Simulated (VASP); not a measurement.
# K2MgTaO6 (a cell with a defect) in VASP: further runs

The runs below take K2MgTaO6 (a cell with a defect) through single point, with revPBE, PBEsol, PBEsol+D3(BJ).

All numbers are computed with VASP 6.6.1; they aren't measurements. Logs are shortened: lines on timing, memory, paths and dates and some standing lists are left out, and cuts for length are marked.

### Step 1. The cell of the first run

The cell holds a defect, 10 atoms: a = 7.971 Å, b = 3.985 Å, c = 3.985 Å, α = 90.00°, β = 90.00°, γ = 90.00°.

### Step 2. Single point, revPBE

Input file INCAR:

```
PREC = Accurate
ENCUT = 520
EDIFF = 1E-6
ISMEAR = 1
SIGMA = 0.05
LREAL = False
LASPH = True
NELM = 120
ALGO = Normal
ISIF = 2
LWAVE = False
LCHARG = False
GGA = RE
NBANDS = 44
NELECT = 68.0
GGA_COMPAT = False
```

Input file KPOINTS:

```
Automatic mesh
0
Gamma
  2 2 2
  0.5 0.5 0.5
```

Input file POSCAR:

```
K2MgTaO6
1.0
    7.9708780000      0.0000000000      0.0000000000
    0.0000000000      3.9854390000      0.0000000000
    0.0000000000      0.0000000000      3.9854390000
K Mg Ta O
2 1 1 6
Direct
    0.0103350000      0.9963840000      0.9916240000
    0.4950000000      0.9534130000      0.0507140000
    0.2664520000      0.5523900000      0.4640220000
    0.7751380000      0.5128390000      0.5170880000
    0.2394190000      0.4930490000      0.0268170000
    0.7792670000      0.5303770000      0.9161670000
    0.0100000000      0.5365510000      0.5059510000
    0.4958090000      0.5119580000      0.5166890000
    0.2555730000      0.9980080000      0.4927830000
    0.7642270000      0.9902220000      0.5058670000
```

Potentials or basis: VASP PAW PBE potentials, release 64 (K_sv, Mg, Ta_pv, O).

Run with:

```
> cat potpaw_PBE.64/K_sv/POTCAR potpaw_PBE.64/Mg/POTCAR potpaw_PBE.64/Ta_pv/POTCAR potpaw_PBE.64/O/POTCAR > POTCAR
> mpirun -np 1 vasp_std > vasp.out
```

OUTCAR:

```text
PREC = Accurate
   ENCUT = 520
   EDIFF = 1E-6
   ISMEAR = 1
   LREAL = False
   LASPH = True
   NELM = 120
   ISIF = 2
   GGA = RE
   NELECT = 68.0

 ion  position               nearest neighbor table
   1  0.010  0.996  0.992-   6 2.63   7 2.67   5 2.70   5 2.72   7 2.75  10 2.76   9 2.79   9 2.79
                             6 2.83  10 2.84   4 3.29   3 3.29   4 3.37   4 3.41   3 3.42   4 3.48
   2  0.495  0.953  0.051-   8 2.56   9 2.60   5 2.74   8 2.76  10 2.81   6 2.87   3 2.93   3 3.37
                             4 3.39   3 3.43   4 3.55   4 3.66
   3  0.266  0.552  0.464-   5 1.77   9 1.78   8 1.85   7 2.05   9 2.21   5 2.27   2 2.93   1 3.29
                             2 3.37   1 3.42   2 3.43   1 3.55   1 3.67
   4  0.775  0.513  0.517-   6 1.59   7 1.87  10 1.91  10 2.09   8 2.23   6 2.40   1 3.29   1 3.37
                             2 3.39   1 3.41   1 3.48   2 3.55   2 3.66
   5  0.239  0.493  0.027-   3 1.77   3 2.27   1 2.70   1 2.72   2 2.74
   6  0.779  0.530  0.916-   4 1.59   4 2.40   1 2.63   1 2.83   2 2.87
   7  0.010  0.537  0.506-   4 1.87   3 2.05   1 2.67   1 2.75
   8  0.496  0.512  0.517-   3 1.85   4 2.23   2 2.56   2 2.76
   9  0.256  0.998  0.493-   3 1.78   3 2.21   2 2.60   1 2.79   1 2.79
  10  0.764  0.990  0.506-   4 1.91   4 2.09   1 2.76   2 2.81   1 2.84

  LATTYP: Found a simple tetragonal cell.
 ALAT       =     3.9854390000
 C/A-ratio  =     2.0000000000

  Lattice vectors:

 A1 = (   0.0000000000,   3.9854390000,   0.0000000000)
 A2 = (   0.0000000000,   0.0000000000,   3.9854390000)
 A3 = (   7.9708780000,   0.0000000000,   0.0000000000)

Analysis of symmetry for initial positions (statically):
=====================================================================
 Subroutine PRICEL returns:
 Original cell was already a primitive cell.

 Routine SETGRP: Setting up the symmetry group for a
 simple tetragonal supercell.

 Subroutine GETGRP returns: Found  1 space group operations
 (whereof  1 operations were pure point group operations)
 out of a pool of 16 trial point group operations.

The static configuration has the point symmetry C_1 .

Analysis of symmetry for dynamics (positions and initial velocities):
=====================================================================
 Subroutine PRICEL returns:
 Original cell was already a primitive cell.

 Routine SETGRP: Setting up the symmetry group for a
 simple tetragonal supercell.

 Subroutine GETGRP returns: Found  1 space group operations
 (whereof  1 operations were pure point group operations)
 out of a pool of 16 trial point group operations.

The dynamic configuration has the point symmetry C_1 .

 Subroutine INISYM returns: Found  1 space group operations
 (whereof  1 operations are pure point group operations),
 and found     1 'primitive' translations

----------------------------------------------------------------------------------------

                                     Primitive cell

  volume of cell :     126.6072

  direct lattice vectors                    reciprocal lattice vectors
     7.970878000  0.000000000  0.000000000     0.125456694  0.000000000  0.000000000
     0.000000000  3.985439000  0.000000000     0.000000000  0.250913387  0.000000000
     0.000000000  0.000000000  3.985439000     0.000000000  0.000000000  0.250913387

  length of vectors
     7.970878000  3.985439000  3.985439000     0.125456694  0.250913387  0.250913387

  position of ions in fractional coordinates (direct lattice)
     0.010335000  0.996384000  0.991624000
     0.495000000  0.953413000  0.050714000
     0.266452000  0.552390000  0.464022000
     0.775138000  0.512839000  0.517088000
     0.239419000  0.493049000  0.026817000
     0.779267000  0.530377000  0.916167000
     0.010000000  0.536551000  0.505951000
     0.495809000  0.511958000  0.516689000
     0.255573000  0.998008000  0.492783000
     0.764227000  0.990222000  0.505867000

  ion indices of the primitive-cell ions
   primitive index   ion index
                 1           1
                 2           2
                 3           3
                 4           4
                 5           5
                 6           6
                 7           7
                 8           8
                 9           9
                10          10

----------------------------------------------------------------------------------------

 KPOINTS: Automatic mesh

Automatic generation of k-mesh.
 Grid dimensions read from file:
 generate k-points for:    2    2    2

 Generating k-lattice:

  Cartesian coordinates                     Fractional coordinates (reciprocal lattice)
     0.062728347  0.000000000  0.000000000     0.500000000  0.000000000  0.000000000
     0.000000000  0.125456694  0.000000000     0.000000000  0.500000000  0.000000000
     0.000000000  0.000000000  0.125456694     0.000000000  0.000000000  0.500000000

  Length of vectors
     0.062728347  0.125456694  0.125456694

  Shift w.r.t. Gamma in fractional coordinates (k-lattice)
     0.500000000  0.500000000  0.500000000

 Subroutine IBZKPT returns following result:
 ===========================================

 Found      4 irreducible k-points:

 Following reciprocal coordinates:
            Coordinates               Weight
  0.250000  0.250000  0.250000      2.000000
  0.250000 -0.250000  0.250000      2.000000
  0.250000 -0.250000 -0.250000      2.000000
  0.250000  0.250000 -0.250000      2.000000
   k-points           NKPTS =      4   k-points in BZ     NKDIM =      4   number of bands    NBANDS=     44
   number of dos      NEDOS =    301   number of ions     NIONS =     10
   total plane-waves  NPLWV =  54000
   dimension x,y,z NGX =    60 NGY =   30 NGZ =   30
   dimension x,y,z NGXF=   120 NGYF=   60 NGZF=   60
   ions per type =               2   1   1   6
   NGX,Y,Z   is equivalent  to a cutoff of  12.51, 12.51, 12.51 a.u.
   NGXF,Y,Z  is equivalent  to a cutoff of  25.03, 25.03, 25.03 a.u.
 SYSTEM =  unknown system
   PREC   = accura    normal or accurate (medium, high low for compatibility)
   ISTART =      0    job   : 0-new  1-cont  2-samecut
   ICHARG =      2    charge: 1-file 2-atom 10-const
   ISPIN  =      1    spin polarized calculation?
   LNONCOLLINEAR =      F non collinear calculations
   LSORBIT =      F    spin-orbit coupling
   LASPH  =      T    aspherical Exc in radial PAW
   ENCUT  =  520.0 eV  38.22 Ry    6.18 a.u.  14.82  7.41  7.41*2*pi/ulx,y,z
   NELM   =    120;   NELMIN=  2; NELMDL= -5     # of ELM steps
   EDIFF  = 0.1E-05   stopping-criterion for ELM
   LREAL  =      F    real-space projection
   EDIFFG = 0.1E-04   stopping-criterion for IOM
   NSW    =      0    number of steps for IOM
   IBRION =     -1    ionic relax: 0-MD 1-quasi-New 2-CG
   NFREE  =      0    steps in history (QN), initial steepest desc. (CG)
   ISIF   =      2    stress and relaxation
   ISYM   =      2    0-nonsym 1-usesym 2-fastsym
   POTIM  = 0.5000    time-step for ionic-motion
   TEBEG  =    0.0;   TEEND  =   0.0 temperature during run
   PSTRESS=    0.0 pullay stress
   NELECT =      68.0000    total number of electrons
   NUPDOWN=      -1.0000    fix difference up-down
   EMIN   =  10.00;   EMAX   =-10.00  energy-range for DOS
   EFERMI =   0.00;   METHOD = LEGACY
   ISMEAR =     1;   SIGMA  =   0.05  broadening in eV -4-tet -1-fermi 0-gaus
   EFERMI_NEDOS =   21; number of points for ismear=-14 and -15
   IALGO  =     38    algorithm
   IMIX   =      4    mixing-type and parameters
     AMIX     =   0.40;   BMIX     =  1.00
     AMIX_MAG =   1.60;   BMIX_MAG =  1.00
  volume/ion in A,a.u.               =      12.66        85.44
  Fermi-wavevector in a.u.,A,eV,Ry     =   1.330735  2.514725 24.093960  1.770856
  Thomas-Fermi vector in A             =   2.459800
   LORBIT       =      0    0 simple, 1 ext, 2 COOP (PROOUT), +10 PAW based schemes
   GGA     = RE    functional components
   LHFCALC =     F    Hartree Fock is set to
   AEXX    =    0.0000 exact exchange contribution
   IVDW    =     0    specifies the selected vdW correction
   LEPSILON=     F    determine dielectric tensor
   LRPA    =     F    only Hartree local field effects (RPA)
 non-spin polarized calculation
 Methfessel and Paxton  Order N= 1 SIGMA  =   0.05
  energy-cutoff  :      520.00
  volume of cell :      126.61
 maximum number of plane-waves:      3410
 NGX is ok and might be reduce to    60

 number of electron      68.0000006 magnetization

 Free energy of the ion-electron system (eV)
  ---------------------------------------------------
  ext. energy  EPLUGINS =         0.00000000
  ---------------------------------------------------
  free energy    TOTEN  =       -54.94419749 eV

  energy without entropy =      -54.93701762  energy(sigma->0) =      -54.94180420

 E-fermi :   1.5091     XC(G=0): -10.2663

 val. band max:        1.4944850549   @ k =   0.2500  -0.2500   0.2500
 cond. band min:       1.5297065382   @ k =   0.2500  -0.2500   0.2500
 fundamental gap:      0.0352214833
 Fermi energy:         1.5090974096

 k-point     1 :       0.2500    0.2500    0.2500
  band No.  band energies     occupation
      1     -33.6808      2.00000
      2     -32.5393      2.00000
      3     -32.3760      2.00000
      4     -26.5929      2.00000
      5     -26.4360      2.00000
      6     -16.3775      2.00000
[... 36 lines left out ...]
     43      10.9114      0.00000
     44      11.1504      0.00000

 k-point     2 :       0.2500   -0.2500    0.2500
  band No.  band energies     occupation
      1     -33.6808      2.00000
      2     -32.5393      2.00000
      3     -32.3761      2.00000
      4     -26.5929      2.00000
      5     -26.4361      2.00000
      6     -16.3812      2.00000
[... 36 lines left out ...]
     43      11.0199      0.00000
     44      11.2500      0.00000

 k-point     3 :       0.2500   -0.2500   -0.2500
  band No.  band energies     occupation
      1     -33.6808      2.00000
      2     -32.5393      2.00000
      3     -32.3760      2.00000
      4     -26.5929      2.00000
      5     -26.4360      2.00000
      6     -16.3776      2.00000
[... 36 lines left out ...]
     43      10.9431      0.00000
     44      11.0917      0.00000

 k-point     4 :       0.2500    0.2500   -0.2500
  band No.  band energies     occupation
      1     -33.6808      2.00000
      2     -32.5393      2.00000
      3     -32.3761      2.00000
      4     -26.5929      2.00000
      5     -26.4360      2.00000
      6     -16.3814      2.00000
[... 36 lines left out ...]
     43      10.9928      0.00000
     44      11.1714      0.00000

------------------------ aborting loop because EDIFF is reached ----------------------------------------

  FORCE on cell =-STRESS in cart. coord.  units (eV):
  Direction    XX          YY          ZZ          XY          YZ          ZX
  --------------------------------------------------------------------------------------
  -------------------------------------------------------------------------------------
  Total       18.4255467     21.0434918     42.9304943     -1.2124023      1.4335265      0.9300627
  in kB      233.1698911    266.2992192    543.2728182    -15.3425956     18.1408570     11.7696712
  external PRESSURE =     347.5806429 kB  Pullay stress =       0.0000000 kB

 VOLUME and BASIS-vectors are now :
 -----------------------------------------------------------------------------
  energy-cutoff  :      520.00
  volume of cell :      126.61
      direct lattice vectors                 reciprocal lattice vectors
     7.970878000  0.000000000  0.000000000     0.125456694  0.000000000  0.000000000
     0.000000000  3.985439000  0.000000000     0.000000000  0.250913387  0.000000000
     0.000000000  0.000000000  3.985439000     0.000000000  0.000000000  0.250913387

 POSITION                                       TOTAL-FORCE (eV/Angst)
 -----------------------------------------------------------------------------------
      0.08238      3.97103      3.95206         0.869763      0.414433      0.074647
      3.94558      3.79977      0.20212        -0.132421      0.812591     -0.818210
      2.12386      2.20152      1.84933        -1.364428     -3.374700      3.583204
      6.17853      2.04389      2.06082        -1.579137     -1.709109    -13.724880
      1.90838      1.96502      0.10688         0.196335     -0.304347     -3.554506
      6.21144      2.11379      3.65133        -0.799609     -0.529790     16.613990
      0.07971      2.13839      2.01644        -0.354823     -0.694132     -1.154817
      3.95203      2.04038      2.05923         3.529179     -0.606738     -0.155850
      2.03714      3.97750      1.96396        -0.079812      3.402909      0.332175
      6.09156      3.94647      2.01610        -0.285047      2.588884     -1.195753
 -----------------------------------------------------------------------------------
    total drift:                               -0.000901     -0.000277     -0.000697

  FREE ENERGIE OF THE ION-ELECTRON SYSTEM (eV)
  ---------------------------------------------------
  free  energy   TOTEN  =       -54.9441974922 eV

  energy  without entropy=      -54.9370176215  energy(sigma->0) =      -54.94180420
```

Wall time 69 s (1 thread of Intel Xeon (Emerald Rapids), shared host); peak memory 0.24 GiB.

What came out:

- Free energy: -54.9442 eV
- Largest force: 16.642 eV/Å

Forces on the atoms (eV/Å):
```
K     0.870   0.414   0.075
K    -0.132   0.813  -0.818
Mg   -1.364  -3.375   3.583
Ta   -1.579  -1.709 -13.725
O     0.196  -0.304  -3.555
O    -0.800  -0.530  16.614
O    -0.355  -0.694  -1.155
O     3.529  -0.607  -0.156
O    -0.080   3.403   0.332
O    -0.285   2.589  -1.196
```

Levels at points of the mesh, in eV from the Fermi level:
| k point | band 30 | band 31 | band 32 | band 33 | band 34 | band 35 | band 36 | band 37 | band 38 | band 39 |
| --- | --- | --- | --- | --- | --- | --- | --- | --- | --- | --- |
| (0.25, 0.25, 0.25) | -1.22 | -0.56 | -0.44 | -0.11 | -0.03 | 0.03 | 4.48 | 4.69 | 5.09 | 7.90 |

Caveat: the k points lie up to 0.79 Å⁻¹ apart; the cell carries a net charge on a neutralising background, which shifts energy and pressure; the cell is charged against a uniform background, so pressure and absolute levels hang on convention; the PAW data sets were made with another functional, which shifts forces and pressure a little; spin-orbit coupling is left out, which moves the levels of the heavy elements.

### Step 3. Single point, PBEsol

Input file INCAR:

```
ALGO     = Normal         # electronic algorithm
EDIFF    = 1E-6           # SCF threshold, eV
ENCUT    = 520            # plane-wave cutoff, eV
GGA      = PS             # functional
GGA_COMPAT= False        
ISIF     = 2              # what is computed and relaxed
ISMEAR   = -1             # smearing method
LASPH    = True           # aspherical terms in the spheres
LCHARG   = False          # write CHGCAR
LREAL    = False          # projectors in reciprocal space
LWAVE    = False          # write WAVECAR
NBANDS   = 44             # bands
NELECT   = 68.0         
NELM     = 120            # most SCF steps
PREC     = Accurate       # precision mode
SIGMA    = 0.05           # smearing width, eV
```

Input file KPOINTS:

```
k-points
0
Gamma
  2 2 1
```

POSCAR is that of step 2.

Potentials or basis: VASP PAW PBE potentials, release 64 (K_sv, Mg, Ta_pv, O).

Run with:

```
> cat potpaw_PBE.64/K_sv/POTCAR potpaw_PBE.64/Mg/POTCAR potpaw_PBE.64/Ta_pv/POTCAR potpaw_PBE.64/O/POTCAR > POTCAR
> mpirun -np 1 vasp_std > vasp.out
```

OUTCAR:

```text
EDIFF = 1E-6
   ENCUT = 520
   GGA = PS
   ISIF = 2
   ISMEAR = -1
   LASPH = True
   LREAL = False
   NELECT = 68.0
   NELM = 120
   PREC = Accurate

 ion  position               nearest neighbor table
   1  0.010  0.996  0.992-   6 2.63   7 2.67   5 2.70   5 2.72   7 2.75  10 2.76   9 2.79   9 2.79
                             6 2.83  10 2.84   4 3.29   3 3.29   4 3.37   4 3.41   3 3.42   4 3.48
   2  0.495  0.953  0.051-   8 2.56   9 2.60   5 2.74   8 2.76  10 2.81   6 2.87   3 2.93   3 3.37
                             4 3.39   3 3.43   4 3.55   4 3.66
[... 415 lines left out ...]
  external PRESSURE =     322.1627831 kB  Pullay stress =       0.0000000 kB

 VOLUME and BASIS-vectors are now :
 -----------------------------------------------------------------------------
  energy-cutoff  :      520.00
  volume of cell :      126.61
      direct lattice vectors                 reciprocal lattice vectors
     7.970878000  0.000000000  0.000000000     0.125456694  0.000000000  0.000000000
     0.000000000  3.985439000  0.000000000     0.000000000  0.250913387  0.000000000
     0.000000000  0.000000000  3.985439000     0.000000000  0.000000000  0.250913387

 POSITION                                       TOTAL-FORCE (eV/Angst)
 -----------------------------------------------------------------------------------
      0.08238      3.97103      3.95206         1.011375      0.126665      0.034399
      3.94558      3.79977      0.20212        -0.556661      0.286921     -0.860839
      2.12386      2.20152      1.84933        -1.036784     -3.130060      3.489698
      6.17853      2.04389      2.06082        -1.542813     -3.069286     -6.925970
      1.90838      1.96502      0.10688        -0.240884     -0.350848     -3.694993
      6.21144      2.11379      3.65133        -0.041082      1.230140     12.404064
      0.07971      2.13839      2.01644        -0.676832     -0.597547     -1.651976
      3.95203      2.04038      2.05923         3.747431     -0.034148     -0.480468
      2.03714      3.97750      1.96396         0.071724      3.268737      0.419678
      6.09156      3.94647      2.01610        -0.735474      2.269427     -2.733592
 -----------------------------------------------------------------------------------
    total drift:                               -0.000546     -0.000926     -0.001162

  FREE ENERGIE OF THE ION-ELECTRON SYSTEM (eV)
  ---------------------------------------------------
  free  energy   TOTEN  =       -57.1517907951 eV

  energy  without entropy=      -57.0431669783  energy(sigma->0) =      -57.09747889
```

stdout:

```text
POSCAR found type information on POSCAR K MgTaO
 POSCAR found :  4 types and      10 ions
 scaLAPACK will be used
 -----------------------------------------------------------------------------
|                                                                             |
|                                                                             |
[... 22 lines left out ...]
|                                                                             |
 -----------------------------------------------------------------------------

 POSCAR, INCAR and KPOINTS ok, starting setup
 FFT: planning ... GRIDC
 FFT: planning ... GRID_SOFT
 FFT: planning ... GRID
 WAVECAR not read
 entering main loop
 the old and the new charge density differ
 old charge density:    67.00000 new   68.00000
    0.435E+01
```

Wall time 62 s (1 thread of Intel Xeon (Emerald Rapids), shared host); peak memory 0.23 GiB.

What came out:

| Quantity | Value |
| --- | --- |
| Free energy | -57.1518 eV |
| Largest force | 12.465 eV/Å |

Forces on the atoms (eV/Å):
```
K    1.011  0.127  0.034
K   -0.557  0.287 -0.861
Mg  -1.037 -3.130  3.490
Ta  -1.543 -3.069 -6.926
O   -0.241 -0.351 -3.695
O   -0.041  1.230 12.404
O   -0.677 -0.598 -1.652
O    3.747 -0.034 -0.480
O    0.072  3.269  0.420
O   -0.735  2.269 -2.734
```

Levels at points of the mesh, in eV from the Fermi level:
```tsv
k point	band 31	band 32	band 33	band 34	band 35	band 36	band 37	band 38
(0.00, 0.00, 0.00)	-0.63	-0.51	-0.08	0.03	0.07	3.02	3.42	3.91
(0.50, 0.00, 0.00)	-0.80	-0.68	-0.41	-0.01	0.02	3.02	3.52	3.96
(0.00, 0.50, 0.00)	-1.16	-0.67	-0.49	-0.10	0.10	4.02	4.72	5.34
(0.50, 0.50, 0.00)	-0.79	-0.63	-0.55	-0.40	-0.03	4.09	4.72	5.27
```

Caveat: the k points lie up to 1.58 Å⁻¹ apart, too coarse for converged energies, forces and pressures; the cell carries a net charge on a neutralising background, which shifts energy and pressure; the cell is charged against a uniform background, so pressure and absolute levels hang on convention; the PAW data sets were made with another functional, which shifts forces and pressure a little; spin-orbit coupling is left out, which moves the levels of the heavy elements.

(Continued in part 2 of 3.)
